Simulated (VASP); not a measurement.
PtSe2, 3 atoms in the cell. The cell holds a slab with vacuum, 3 atoms: a = 3.559 Å, b = 3.559 Å, c = 31.121 Å, α = 90.00°, β = 90.00°, γ = 120.00°. 

- Program: VASP 6.6.1
- Task: single point
- Functional: PBE
- Dispersion: D3(BJ)
- Potentials or basis: VASP PAW PBE potentials, release 64 (Se, Pt)
- Cutoff: 400 eV
- k mesh: 9 × 9 × 1
- Occupations: gaussian, width 0.02 eV
- Spin: no spin polarisation
- Dipole correction: yes
- Further INCAR settings: ALGO = Normal; EDIFF = 1e-06; NBANDS = 18; NELMDL = -8

Potentials or basis: VASP PAW PBE potentials, release 64 (Se, Pt).

Command:

```bash
$ cat potpaw_PBE.64/Se/POTCAR potpaw_PBE.64/Pt/POTCAR > POTCAR
$ mpirun -np 1 vasp_std > vasp.out
```

Hardware: 1 thread of Intel(R) Xeon(R) Processor (Emerald Rapids), with other jobs on the host.

**Question.** Estimate the wall time of this run.

**Answer.** It took 69 s on 1 thread of Intel(R) Xeon(R) Processor (Emerald Rapids), with other jobs on the host, peak memory 0.35 GiB. Counts: scf iterations 17, k points 12.
